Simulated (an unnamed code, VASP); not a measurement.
SiC: VASP beside the unnamed code

```
Si C
1.0
     3.09500    0.00000    0.00000
    -1.54750    2.68035    0.00000
     0.00000    0.00000   15.18657
Si C
6 6
Direct
  0.33333 0.66667 0.83299
  0.66667 0.33333 0.33299
  0.66667 0.33333 0.66650
  0.33333 0.66667 0.16650
  0.00000 0.00000 0.49972
  0.00000 0.00000 0.99972
  0.00000 0.00000 0.87437
  0.00000 0.00000 0.37437
  0.33333 0.66667 0.70800
  0.66667 0.33333 0.20800
  0.66667 0.33333 0.54151
  0.33333 0.66667 0.04151
```

Alike in both runs: functional PBE; k mesh 12 × 12 × 2; occupations gaussian, width 0.02 eV; no spin polarisation.

The unnamed code relaxed the structure, and its values are those at the end. VASP's run is a single point on that final structure, the one shown.

|  | VASP | unnamed code |
| --- | --- | --- |
| version | VASP 6.6.1 | unnamed code |
| potentials or method | VASP PAW PBE potentials, release 64 (Si, C) | scalar-relativistic, plane waves, PAW |
| plane-wave cutoff (eV) | 520 | 420 |
| valence electrons in the cell | 48 | 48 |

VASP gave:

| Property | Result |
| --- | --- |
| gap on the k mesh at the Fermi level (eV) | 2.03 |
| least direct gap on the mesh (eV) | 3.12 |
| pressure (GPa) | 0.0 |

Q: Estimate the unnamed code's values.

A: gap on the k mesh at the Fermi level (eV): 2.03; least direct gap on the mesh (eV): 3.13; pressure (GPa): 0.0.

With one functional, cell and mesh, what is left measures potentials, basis and numerics.

Time and hardware:

- unnamed code: 16 s of wall time on 4 threads of an Intel Xeon 6975P-C (Granite Rapids), started by `dft run input.yaml --threads 4 --pin off --max-ram 8192MiB --backend cpu --events-out ev --progress --plain --runs-dir out`.

Each time is that of a single run on a shared host, so it is rough. The unnamed code's time covers its whole relaxation, of 8 steps. The unnamed code was a development build. These times show the scale of the cost.
